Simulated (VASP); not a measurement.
# TiSe (P6/mmm) in VASP: notebook

TiSe is run at these levels: PBE; tasks: single point.

Program: VASP 6.6.1. These are calculated values, not measurements. Logs are shortened: lines on timing, memory, paths and dates and some standing lists are left out, and cuts for length are marked.

## 1. The cell of the first run

The structure is hexagonal, space group P6/mmm (No. 191). The conventional cell has a = 4.296 Å, b = 4.296 Å, c = 8.193 Å, α = 90.00°, β = 90.00°, γ = 120.00°. Ti (site symmetry mmm) has 4 Ti at 2.15 Å and 2 Se at 2.15 Å within 2.8 Å. Se (site symmetry 6mm) has 1 Se at 2.21 Å within 2.9 Å. Within 2.8 Å of Se (site symmetry 6/mmm) lie 6 Ti at 2.15 Å and 2 Se at 2.21 Å.

The cell was generated, and may not be a known phase.

## 2. Single point, PBE, collinear spin

Contents of INCAR:

```
SYSTEM = TiSe
PREC = Accurate ; ENCUT = 500
EDIFF = 1E-6 ; ISMEAR = 0
SIGMA = 0.1 ; LREAL = .False.
LASPH = .True. ; NELM = 200
ALGO = Normal ; ISIF = 2
LWAVE = .False. ; LCHARG = .False.
ISPIN = 2 ; MAGMOM = 1 1 1 0 0 0
LORBIT = 11 ; LMAXMIX = 4
GGA = PE ; NBANDS = 40
GGA_COMPAT = .False.
```

Contents of KPOINTS:

```
Automatic mesh
0
Gamma
  6 6 2
  0 0 0
```

Contents of POSCAR:

```
TiSe
1.0
    4.2961990900      0.0000000000      0.0000000000
   -2.1480995500      3.7206175500      0.0000000000
    0.0000000000      0.0000000000      8.1927547900
Ti Se
3 3
Direct
    0.5000000000      0.0000000000      0.5000000000
    0.0000000000      0.5000000000      0.5000000000
    0.5000000000      0.5000000000      0.5000000000
    0.0000000000      0.0000000000      0.2304904200
    0.0000000000      0.0000000000      0.7695095800
    0.0000000000      0.0000000000      0.5000000000
```

Potentials or basis: VASP PAW PBE potentials, release 64 (Ti_sv, Se).

Run with:

```console
> cat potpaw_PBE.64/Ti_sv/POTCAR potpaw_PBE.64/Se/POTCAR > POTCAR
> mpirun -np 1 vasp_std > vasp.out
```

OUTCAR:

```text
SYSTEM = TiSe
   PREC = Accurate
   ENCUT = 500
   EDIFF = 1E-6
   ISMEAR = 0
   LREAL = .False.
   LASPH = .True.
   NELM = 200
   ISIF = 2
   ISPIN = 2
   LORBIT = 11
   GGA = PE

 ion  position               nearest neighbor table
   1  0.500  0.000  0.500-   2 2.15   2 2.15   6 2.15   6 2.15   3 2.15   3 2.15
   2  0.000  0.500  0.500-   1 2.15   1 2.15   3 2.15   3 2.15   6 2.15   6 2.15
   3  0.500  0.500  0.500-   6 2.15   6 2.15   2 2.15   2 2.15   1 2.15   1 2.15
   4  0.000  0.000  0.230-   6 2.21
   5  0.000  0.000  0.770-   6 2.21
   6  0.000  0.000  0.500-   3 2.15   3 2.15   1 2.15   1 2.15   2 2.15   2 2.15   5 2.21   4 2.21

  LATTYP: Found a hexagonal cell.
 ALAT       =     4.2961990900
 C/A-ratio  =     1.9069774511

  Lattice vectors:

 A1 = (   4.2961990900,   0.0000000000,   0.0000000000)
 A2 = (  -2.1480995500,   3.7206175500,   0.0000000000)
 A3 = (   0.0000000000,   0.0000000000,   8.1927547900)

Analysis of symmetry for initial positions (statically):
=====================================================================
 Subroutine PRICEL returns:
 Original cell was already a primitive cell.

 Routine SETGRP: Setting up the symmetry group for a
 hexagonal supercell.

 Subroutine GETGRP returns: Found 24 space group operations
 (whereof 24 operations were pure point group operations)
 out of a pool of 24 trial point group operations.

The static configuration has the point symmetry D_6h.

Analysis of symmetry for dynamics (positions and initial velocities):
=====================================================================
 Subroutine PRICEL returns:
 Original cell was already a primitive cell.

 Routine SETGRP: Setting up the symmetry group for a
 hexagonal supercell.

 Subroutine GETGRP returns: Found 24 space group operations
 (whereof 24 operations were pure point group operations)
 out of a pool of 24 trial point group operations.

The dynamic configuration has the point symmetry D_6h.

Analysis of structural, dynamic, and magnetic symmetry:
=====================================================================
 Subroutine PRICEL returns:
 Original cell was already a primitive cell.

 Routine SETGRP: Setting up the symmetry group for a
 hexagonal supercell.

 Subroutine GETGRP returns: Found 24 space group operations
 (whereof 24 operations were pure point group operations)
 out of a pool of 24 trial point group operations.

The overall configuration has the point symmetry D_6h.

[... 127 lines left out ...]
 Gauss-broadening in eV      SIGMA  =   0.10
  energy-cutoff  :      500.00
  volume of cell :      130.96
 maximum number of plane-waves:      3348
 NGX is ok and might be reduce to    32
   NGX = 15   NGY = 15   NGZ = 29

 number of electron      53.9999998 magnetization       0.0042373

 Free energy of the ion-electron system (eV)
  ---------------------------------------------------
  ext. energy  EPLUGINS =         0.00000000
  ---------------------------------------------------
  free energy    TOTEN  =       -20.13326737 eV

  energy without entropy =      -20.10160935  energy(sigma->0) =      -20.11743836

 E-fermi :   5.3542     XC(G=0):  -9.0879

 val. band max:        5.3500722176   @ k =   0.3333   0.3333   0.5000
 cond. band min:       5.3618285216   @ k =   0.1667  -0.0000   0.0000
 fundamental gap:      0.0117563041
 Fermi energy:         5.3541840682

 spin component 1

 k-point     1 :       0.0000    0.0000    0.0000
  band No.  band energies     occupation
      1     -51.6155      1.00000
      2     -50.2409      1.00000
      3     -50.2409      1.00000
      4     -30.1567      1.00000
      5     -28.9321      1.00000
      6     -28.9321      1.00000
[... 577 lines left out ...]
     38       9.5283      0.00000
     39      10.5634      0.00000
 Fermi energy:         5.3541840682

 spin component 2

 k-point     1 :       0.0000    0.0000    0.0000
  band No.  band energies     occupation
      1     -51.6148      1.00000
      2     -50.2401      1.00000
      3     -50.2401      1.00000
      4     -30.1559      1.00000
      5     -28.9313      1.00000
      6     -28.9313      1.00000
[... 577 lines left out ...]
     38       9.5293      0.00000
     39      10.5640      0.00000
 [bands above 39 left out]

------------------------ aborting loop because EDIFF is reached ----------------------------------------

  FORCE on cell =-STRESS in cart. coord.  units (eV):
  Direction    XX          YY          ZZ          XY          YZ          ZX
  --------------------------------------------------------------------------------------
  -------------------------------------------------------------------------------------
  Total       59.9961923     59.9961923     22.1704514     -0.0000001      0.0000000     -0.0000000
  in kB      734.0149161    734.0149155    271.2412473     -0.0000010      0.0000000     -0.0000000
  external PRESSURE =     579.7570263 kB  Pullay stress =       0.0000000 kB

 VOLUME and BASIS-vectors are now :
 -----------------------------------------------------------------------------
  energy-cutoff  :      500.00
  volume of cell :      130.96
      direct lattice vectors                 reciprocal lattice vectors
     4.296199090  0.000000000  0.000000000     0.232763887  0.134386293  0.000000000
    -2.148099550  3.720617550  0.000000000     0.000000000  0.268772586  0.000000000
     0.000000000  0.000000000  8.192754790     0.000000000  0.000000000  0.122059066

 POSITION                                       TOTAL-FORCE (eV/Angst)
 -----------------------------------------------------------------------------------
      2.14810      0.00000      4.09638         0.000000     -0.000000      0.000000
     -1.07405      1.86031      4.09638         0.000000     -0.000000      0.000000
      1.07405      1.86031      4.09638         0.000000     -0.000000      0.000000
      0.00000      0.00000      1.88835        -0.000000      0.000000     -4.973522
      0.00000      0.00000      6.30440        -0.000000     -0.000000      4.973522
      0.00000      0.00000      4.09638         0.000000     -0.000000      0.000000
 -----------------------------------------------------------------------------------
    total drift:                                0.000000      0.000000     -0.000000

  FREE ENERGIE OF THE ION-ELECTRON SYSTEM (eV)
  ---------------------------------------------------
  free  energy   TOTEN  =       -20.1332673670 eV

  energy  without entropy=      -20.1016093525  energy(sigma->0) =      -20.11743836

 total charge

# of ion       s       p       d       tot
------------------------------------------
    1        2.271   6.223   2.959  11.453
    2        2.271   6.223   2.959  11.453
    3        2.271   6.223   2.959  11.453
    4        1.501   2.278   0.053   3.832
    5        1.501   2.278   0.053   3.832
    6        1.533   2.844   0.416   4.792
--------------------------------------------------
tot         11.347  26.069   9.399  46.815

 magnetization (x)

# of ion       s       p       d       tot
------------------------------------------
    1        0.000   0.000   0.001   0.001
    2        0.000   0.000   0.001   0.001
    3        0.000   0.000   0.001   0.001
    4        0.000   0.000   0.000   0.000
    5        0.000   0.000   0.000   0.000
    6       -0.000  -0.000   0.000   0.000
--------------------------------------------------
tot          0.000   0.000   0.002   0.002
```

OSZICAR:

```text
N       E                     dE             d eps       ncg     rms          rms(c)
DAV:   1     0.733017377063E+03    0.73302E+03   -0.26162E+04  2272   0.140E+03
DAV:   2     0.631009702251E+02   -0.66992E+03   -0.64279E+03  2272   0.451E+02
DAV:   3    -0.134868949924E+02   -0.76588E+02   -0.73981E+02  3320   0.147E+02
DAV:   4    -0.238329005807E+02   -0.10346E+02   -0.10061E+02  3680   0.444E+01
DAV:   5    -0.243404295417E+02   -0.50753E+00   -0.50712E+00  2928   0.871E+00    0.371E+01
DAV:   6    -0.215370150830E+02    0.28034E+01   -0.27103E+01  3336   0.249E+01    0.243E+01
DAV:   7    -0.202644197536E+02    0.12726E+01   -0.78511E+00  2968   0.218E+01    0.110E+01
DAV:   8    -0.201466846148E+02    0.11774E+00   -0.11967E+00  3112   0.582E+00    0.323E+00
DAV:   9    -0.201259183090E+02    0.20766E-01   -0.15875E-01  3184   0.234E+00    0.154E+00
DAV:  10    -0.201304833263E+02   -0.45650E-02   -0.33443E-02  3032   0.110E+00    0.574E-01
DAV:  11    -0.201320261026E+02   -0.15428E-02   -0.60465E-03  2888   0.575E-01    0.287E-01
DAV:  12    -0.201326122909E+02   -0.58619E-03   -0.20370E-03  2712   0.298E-01    0.119E-01
DAV:  13    -0.201329606942E+02   -0.34840E-03   -0.37253E-04  2904   0.112E-01    0.705E-02
DAV:  14    -0.201331560361E+02   -0.19534E-03   -0.14159E-04  2800   0.496E-02    0.313E-02
DAV:  15    -0.201332289931E+02   -0.72957E-04   -0.45645E-05  2864   0.317E-02    0.227E-02
DAV:  16    -0.201332587529E+02   -0.29760E-04   -0.20996E-05  2608   0.204E-02    0.133E-02
DAV:  17    -0.201332670123E+02   -0.82594E-05   -0.11888E-05  2448   0.152E-02    0.634E-03
DAV:  18    -0.201332673670E+02   -0.35473E-06   -0.11860E-06  2112   0.656E-03
   1 F= -.20133267E+02 E0= -.20117438E+02  d E =-.316580E-01  mag=     0.0021
```

stdout:

```text
POSCAR found type information on POSCAR TiSe
 POSCAR found :  2 types and       6 ions
 scaLAPACK will be used
 LDA part: xc-table for (Slater+PW92), standard interpolation
 POSCAR, INCAR and KPOINTS ok, starting setup
 FFT: planning ... GRIDC
 FFT: planning ... GRID_SOFT
 FFT: planning ... GRID
 WAVECAR not read
 entering main loop
```

Run time: 5.2 min. Hardware: 1 thread of Oxide Virtual Turin-like, shared host; peak memory 0.29 GiB.

Results:

- Free energy: -20.1333 eV
- Pressure: 58.0 GPa
- Largest force: 4.974 eV/Å
- Band gap on the k mesh: zero (filled and empty bands overlap)
- Net moment: 0.00 μB per cell
- Valence electrons inside the program's atomic spheres: Ti 11.45; Se 3.83, 4.79 (each value once)

Forces in eV/Å, atoms in the order of the input:
```
Ti   0.000  0.000  0.000
Ti   0.000  0.000  0.000
Ti   0.000  0.000  0.000
Se   0.000  0.000 -4.974
Se   0.000  0.000  4.974
Se   0.000  0.000  0.000
```

Caveat: the k points lie up to 0.38 Å⁻¹ apart, too coarse for converged energies and pressures of a metal; this functional lacks dispersion, which binds layers or chains, so the pressure and a relaxed spacing across them are unreliable; forces of over 1 eV/Å act on the atoms, so gaps and moduli don't describe the material at rest.

(Part 1 of 2 ends here.)
